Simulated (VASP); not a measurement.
AlCu (WC type): single point with PBE

AlCu (WC type):

```
CELL_PARAMETERS angstrom
2.56506 0.00000 0.00000
-1.28253 2.22140 0.00000
0.00000 0.00000 3.85543
ATOMIC_POSITIONS crystal
Cu 0.00000 0.00000 0.00000
Al 0.33333 0.66667 0.50000
```

| Property | Result |
| --- | --- |
| Program | VASP 6.6.1 |
| Task | single point |
| Functional | PBE |
| Potentials or basis | VASP PAW PBE potentials, release 64 (Cu, Al) |
| Cutoff | 600 eV |
| k mesh | 15 × 15 × 13 |
| Occupations | fermi-dirac, width 0.05 eV |
| Spin | no spin polarisation |

The pressure is 40.6 GPa and the band gap on the k mesh is zero (bands 7 and 8 overlap by 1.46 eV).

Stress tensor (GPa, compression positive):
```
40.56  0.00  0.00
 0.00 40.56  0.00
 0.00  0.00 40.77
```

Levels at points of the mesh, in eV from the Fermi level:
```csv
k point,band 3,band 4,band 5,band 6,band 7,band 8,band 9,band 10,band 11,band 12
"(0.00, 0.00, 0.00)",-4.69,-4.69,-4.13,-4.13,-3.93,0.19,13.47,13.47,16.27,16.27
```

Run time: 51 s on 1 thread of Intel Xeon 8481C (shared host), peak memory 0.2 GiB.

Caveat: the cell stands under pressure.
